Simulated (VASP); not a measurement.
# K (P-1) in VASP: single point with PBE

Aim: the single point of K with PBE.

All numbers are computed with VASP 6.6.1; they aren't measurements. Logs are shortened: lines on timing, memory, paths and dates and some standing lists are left out, and cuts for length are marked.

**1. The cell of the first run**

The typed cell holds 9 atoms: a = 4.531 Å, b = 4.692 Å, c = 35.044 Å, α = 90.00°, β = 90.00°, γ = 118.76°.

**2. Single point, PBE (uniaxial strain along a: -4.0 %, then relaxed in part)**

File INCAR:

```
SYSTEM = K
ALGO     = Fast           ! electronic algorithm
EDIFF    = 1E-7           ! SCF threshold, eV
ENCUT    = 520            ! plane-wave cutoff, eV
GGA      = PE             ! functional
ISIF     = 2              ! what is computed and relaxed
ISMEAR   = 0              ! smearing method
LASPH    = .TRUE.         ! aspherical terms in the spheres
LCHARG   = .FALSE.        ! write CHGCAR
LREAL    = .FALSE.        ! projectors in reciprocal space
LWAVE    = .FALSE.        ! write WAVECAR
NBANDS   = 50             ! bands
NELM     = 100            ! most SCF steps
PREC     = Accurate       ! precision mode
SIGMA    = 0.1            ! smearing width, eV
```

File KPOINTS:

```
k-points
0
G
  9 9 1
  0 0 0
```

File POSCAR:

```
K
1.0
    4.5306545956      0.0044553092      0.0000000000
   -2.2612679279      4.1110316793      0.0000000000
    0.0000000000      0.0000000000     35.0444143811
K
9
Direct
    0.0000000000      0.0000000000      0.0000000000
    0.0106692221      0.0241285070      0.7778927224
    0.3226641112      0.6425381597      0.8887739443
    0.6666666667      0.3333333333      0.3333333333
    0.6773358888      0.3574618403      0.1112260557
   -0.0106692221     -0.0241285070      0.2221072776
    0.3333333333      0.6666666667      0.6666666667
    0.3440025554      0.6907951736      0.4445593890
    0.6559974446      0.3092048264      0.5554406110
```

Potentials or basis: VASP PAW PBE potentials, release 64 (K_sv).

The run is started by

```
> cat potpaw_PBE.64/K_sv/POTCAR > POTCAR
> mpirun -np 1 vasp_std > vasp.out
```

OUTCAR:

```text
SYSTEM = K
   EDIFF = 1E-7
   ENCUT = 520
   GGA = PE
   ISIF = 2
   ISMEAR = 0
   LASPH = .TRUE.
   LREAL = .FALSE.
   NELM = 100
   PREC = Accurate

 ion  position               nearest neighbor table
   1  0.000  0.000  0.000-
   2  0.011  0.024  0.778-
   3  0.323  0.643  0.889-
   4  0.667  0.333  0.333-
   5  0.677  0.357  0.111-
   6  0.989  0.976  0.222-
   7  0.333  0.667  0.667-
   8  0.344  0.691  0.445-
   9  0.656  0.309  0.555-

  LATTYP: Found a simple monoclinic cell.
 ALAT       =     4.5306567862
 B/A-ratio  =     7.7349523556
 C/A-ratio  =     1.0355890980
 COS(beta)  =    -0.4810896996

  Lattice vectors:

 A1 = (   4.5306545956,   0.0044553092,   0.0000000000)
 A2 = (   0.0000000000,   0.0000000000, -35.0444143811)
 A3 = (  -2.2612679279,   4.1110316793,   0.0000000000)

Analysis of symmetry for initial positions (statically):
=====================================================================
 Subroutine PRICEL returns following result:

  LATTYP: Found a triclinic cell.
 ALAT       =     4.6918987745
 B/A-ratio  =     1.0016665312
 C/A-ratio  =     2.5527654884
 COS(alpha) =     0.0088059630
 COS(beta)  =     0.1912379023
 COS(gamma) =     0.5345526006

  Lattice vectors:

 A1 = (   2.2612679279,  -4.1110316793,   0.0000000000)
 A2 = (  -2.2693866670,  -4.1154869889,  -0.0000000035)
 A3 = (   2.2639741743,  -1.3688587899, -11.6814714592)

   3 primitive cells build up your supercell.

 Routine SETGRP: Setting up the symmetry group for a
 simple monoclinic supercell.

 Subroutine GETGRP returns: Found  2 space group operations
 (whereof  2 operations were pure point group operations)
 out of a pool of  4 trial point group operations.

The static configuration has the point symmetry S_2 .

Analysis of symmetry for dynamics (positions and initial velocities):
=====================================================================
 Subroutine PRICEL returns following result:

  LATTYP: Found a triclinic cell.
 ALAT       =     4.6918987745
 B/A-ratio  =     1.0016665312
 C/A-ratio  =     2.5527654884
 COS(alpha) =     0.0088059630
 COS(beta)  =     0.1912379023
 COS(gamma) =     0.5345526006

  Lattice vectors:

 A1 = (   2.2612679279,  -4.1110316793,   0.0000000000)
 A2 = (  -2.2693866670,  -4.1154869889,  -0.0000000035)
 A3 = (   2.2639741743,  -1.3688587899, -11.6814714592)

   3 primitive cells build up your supercell.

 Routine SETGRP: Setting up the symmetry group for a
 simple monoclinic supercell.

 Subroutine GETGRP returns: Found  2 space group operations
 (whereof  2 operations were pure point group operations)
 out of a pool of  4 trial point group operations.

The dynamic configuration has the point symmetry S_2 .

 Subroutine INISYM returns: Found  2 space group operations
 (whereof  2 operations are pure point group operations),
 and found     3 'primitive' translations

----------------------------------------------------------------------------------------

                                     Primitive cell

  volume of cell :     217.6929

  direct lattice vectors                    reciprocal lattice vectors
     2.261267928 -4.111031679  0.000000000     0.220838408 -0.121776048  0.057070436
    -2.269386667 -4.115486989 -0.000000004    -0.220599335 -0.121340393 -0.028535218
     2.263974174 -1.368858790-11.681471459     0.000000000  0.000000000 -0.085605654

  length of vectors
     4.691898774  4.699717970 11.977317266     0.258565355  0.253380773  0.085605654

  position of ions in fractional coordinates (direct lattice)
     0.000000000  0.000000000  0.000000000
     0.542326160  0.211438056  0.666321833
     0.457673840  0.788561944  0.333678167

  ion indices of the primitive-cell ions
   primitive index   ion index
                 1           1
                 2           2
                 3           6

----------------------------------------------------------------------------------------

 KPOINTS: k-points

Automatic generation of k-mesh.
 Grid dimensions read from file:
 generate k-points for:    9    9    1

 Generating k-lattice:

  Cartesian coordinates                     Fractional coordinates (reciprocal lattice)
     0.024511037  0.013482266  0.000000000     0.111111111  0.000000000  0.000000000
    -0.000026564  0.027012938  0.000000000     0.000000000  0.111111111  0.000000000
     0.000000000  0.000000000  0.028535218     0.000000000  0.000000000  1.000000000

  Length of vectors
     0.027974318  0.027012951  0.028535218

  Shift w.r.t. Gamma in fractional coordinates (k-lattice)
     0.000000000  0.000000000  0.000000000

 Subroutine IBZKPT returns following result:
 ===========================================

 Found     41 irreducible k-points:

 Following reciprocal coordinates:
            Coordinates               Weight
  0.000000  0.000000  0.000000      1.000000
  0.111111  0.000000  0.000000      2.000000
  0.222222  0.000000  0.000000      2.000000
  0.333333  0.000000  0.000000      2.000000
  0.444444  0.000000  0.000000      2.000000
  0.000000  0.111111  0.000000      2.000000
[... 16 lines left out ...]
 -0.111111  0.222222  0.000000      2.000000
 -0.000000  0.333333  0.000000      2.000000
 [... further k-points ...]
   k-points           NKPTS =     41   k-points in BZ     NKDIM =     41   number of bands    NBANDS=     50
   number of dos      NEDOS =    301   number of ions     NIONS =      9
   total plane-waves  NPLWV = 349920
   dimension x,y,z NGX =    36 NGY =   36 NGZ =  270
   dimension x,y,z NGXF=    72 NGYF=   72 NGZF=  540
   ions per type =               9
   NGX,Y,Z   is equivalent  to a cutoff of  13.21, 12.76, 12.81 a.u.
   NGXF,Y,Z  is equivalent  to a cutoff of  26.42, 25.51, 25.62 a.u.
 SYSTEM =  K
   PREC   = accura    normal or accurate (medium, high low for compatibility)
   ISTART =      0    job   : 0-new  1-cont  2-samecut
   ICHARG =      2    charge: 1-file 2-atom 10-const
   ISPIN  =      1    spin polarized calculation?
   LNONCOLLINEAR =      F non collinear calculations
   LSORBIT =      F    spin-orbit coupling
   LASPH  =      T    aspherical Exc in radial PAW
   ENCUT  =  520.0 eV  38.22 Ry    6.18 a.u.   8.42  8.72 65.16*2*pi/ulx,y,z
   NELM   =    100;   NELMIN=  2; NELMDL= -5     # of ELM steps
   EDIFF  = 0.1E-06   stopping-criterion for ELM
   LREAL  =      F    real-space projection
   EDIFFG = 0.1E-05   stopping-criterion for IOM
   NSW    =      0    number of steps for IOM
   IBRION =     -1    ionic relax: 0-MD 1-quasi-New 2-CG
   NFREE  =      0    steps in history (QN), initial steepest desc. (CG)
   ISIF   =      2    stress and relaxation
   ISYM   =      2    0-nonsym 1-usesym 2-fastsym
   POTIM  = 0.5000    time-step for ionic-motion
   TEBEG  =    0.0;   TEEND  =   0.0 temperature during run
   PSTRESS=    0.0 pullay stress
   NELECT =      81.0000    total number of electrons
   NUPDOWN=      -1.0000    fix difference up-down
   EMIN   =  10.00;   EMAX   =-10.00  energy-range for DOS
   EFERMI =   0.00;   METHOD = LEGACY
   ISMEAR =     0;   SIGMA  =   0.10  broadening in eV -4-tet -1-fermi 0-gaus
   EFERMI_NEDOS =   21; number of points for ismear=-14 and -15
   IALGO  =     68    algorithm
   IMIX   =      4    mixing-type and parameters
     AMIX     =   0.40;   BMIX     =  1.00
     AMIX_MAG =   1.60;   BMIX_MAG =  1.00
  volume/ion in A,a.u.               =      72.56       489.69
  Fermi-wavevector in a.u.,A,eV,Ry     =   0.816422  1.542814  9.068893  0.666545
  Thomas-Fermi vector in A             =   1.926687
   LORBIT       =      0    0 simple, 1 ext, 2 COOP (PROOUT), +10 PAW based schemes
   GGA     = PE    functional components
   LHFCALC =     F    Hartree Fock is set to
   AEXX    =    0.0000 exact exchange contribution
   IVDW    =     0    specifies the selected vdW correction
   LEPSILON=     F    determine dielectric tensor
   LRPA    =     F    only Hartree local field effects (RPA)
 non-spin polarized calculation
 RMM-DIIS sequential band-by-band and
 Gauss-broadening in eV      SIGMA  =   0.10
  energy-cutoff  :      520.00
  volume of cell :      653.08
 maximum number of plane-waves:     17653
 NGX is ok and might be reduce to    36
   NGX = 17   NGY = 17   NGZ =131

 number of electron      81.0000005 magnetization

 Free energy of the ion-electron system (eV)
  ---------------------------------------------------
  ext. energy  EPLUGINS =         0.00000000
  ---------------------------------------------------
  free energy    TOTEN  =        -9.42900581 eV

  energy without entropy =       -9.39573822  energy(sigma->0) =       -9.41237202

 E-fermi :  -0.0887     XC(G=0):  -5.6830

 val. band max:       -0.1036758465   @ k =  -0.1111   0.1111   0.0000
 cond. band min:      -0.0861875865   @ k =  -0.0000   0.3333   0.0000
 fundamental gap:      0.0174882601
 Fermi energy:        -0.0886573845

 k-point     1 :       0.0000    0.0000    0.0000
  band No.  band energies     occupation
      1     -32.2108      2.00000
      2     -32.2104      2.00000
      3     -32.2104      2.00000
      4     -32.2093      2.00000
      5     -32.2093      2.00000
      6     -32.2084      2.00000
[... 42 lines left out ...]
     49       1.7969      0.00000
     50       2.7877      0.00000

 k-point     2 :       0.1111    0.0000    0.0000
  band No.  band energies     occupation
      1     -32.2103      2.00000
      2     -32.2100      2.00000
      3     -32.2100      2.00000
      4     -32.2089      2.00000
      5     -32.2088      2.00000
      6     -32.2080      2.00000
[... 42 lines left out ...]
     49       1.8689      0.00000
     50       2.8224      0.00000

 k-point     3 :       0.2222    0.0000    0.0000
  band No.  band energies     occupation
      1     -32.2091      2.00000
      2     -32.2088      2.00000
      3     -32.2088      2.00000
      4     -32.2078      2.00000
      5     -32.2078      2.00000
      6     -32.2072      2.00000
[... 1102 lines left out ...]
     49       1.9836      0.00000
     50       2.8947      0.00000

 k-point    24 :      -0.0000    0.3333    0.0000
  band No.  band energies     occupation
      1     -32.2082      2.00000
      2     -32.2081      2.00000
      3     -32.2080      2.00000
      4     -32.2072      2.00000
      5     -32.2071      2.00000
      6     -32.2068      2.00000
[... 42 lines left out ...]
     49       1.7189      0.00000
     50       1.7482      0.00000

 [... further k-points ...]
[... 5 lines left out ...]
  --------------------------------------------------------------------------------------
  -------------------------------------------------------------------------------------
  Total        0.8164345     -0.0209031     -0.0552868     -0.0055409      0.0720357     -0.0020900
  in kB        2.0029333     -0.0512810     -0.1356334     -0.0135932      0.1767230     -0.0051273
  external PRESSURE =       0.6053396 kB  Pullay stress =       0.0000000 kB

 VOLUME and BASIS-vectors are now :
 -----------------------------------------------------------------------------
  energy-cutoff  :      520.00
  volume of cell :      653.08
      direct lattice vectors                 reciprocal lattice vectors
     4.530654596  0.004455309  0.000000000     0.220599335  0.121340393  0.000000000
    -2.261267928  4.111031679  0.000000000    -0.000239073  0.243116441  0.000000000
     0.000000000  0.000000000 35.044414381     0.000000000  0.000000000  0.028535218

 POSITION                                       TOTAL-FORCE (eV/Angst)
 -----------------------------------------------------------------------------------
      0.00000      0.00000      0.00000         0.000000     -0.000000     -0.000000
     -0.00622      0.09924     27.26079         0.000011      0.000294     -0.002629
      0.00893      2.64293     31.14656        -0.000011     -0.000294      0.002629
      2.26668      1.37331     11.68147         0.000000     -0.000000     -0.000000
      2.26046      1.47255      3.89785         0.000011      0.000294     -0.002629
      2.27561      4.01625      7.78362        -0.000011     -0.000294      0.002629
      0.00271      2.74217     23.36294         0.000000     -0.000000     -0.000000
     -0.00352      2.84141     15.57932         0.000011      0.000294     -0.002629
      2.27290      1.27407     19.46509        -0.000011     -0.000294      0.002629
 -----------------------------------------------------------------------------------
    total drift:                                0.000000      0.000000      0.000000

  FREE ENERGIE OF THE ION-ELECTRON SYSTEM (eV)
  ---------------------------------------------------
  free  energy   TOTEN  =        -9.4290058102 eV

  energy  without entropy=       -9.3957382212  energy(sigma->0) =       -9.41237202
```

Wall time 44 min (1 thread of Intel Xeon 6975P-C (Granite Rapids), shared host); peak memory 1.3 GiB.

What came out:

* Free energy: -9.4290 eV
* Pressure: 0.1 GPa
* Band gap on the k mesh: zero (an odd number of electrons rules out a gap without spin polarisation)

Forces on the atoms (eV/Å):
```
K    0.000  0.000  0.000
K    0.000  0.000 -0.003
K    0.000  0.000  0.003
K    0.000  0.000  0.000
K    0.000  0.000 -0.003
K    0.000  0.000  0.003
K    0.000  0.000  0.000
K    0.000  0.000 -0.003
K    0.000  0.000  0.003
```

Levels at points of the mesh, in eV from the Fermi level:
```
           k point  band 38  band 39  band 40  band 41  band 42  band 43  band 44  band 45
(0.00, 0.00, 0.00)    -2.04    -2.04    -1.62    -1.62    -0.97    -0.97    -0.13    -0.13
```

Caveat: the cell differs from its parent crystal (uniaxial strain along a: -4.0 %, then relaxed in part).
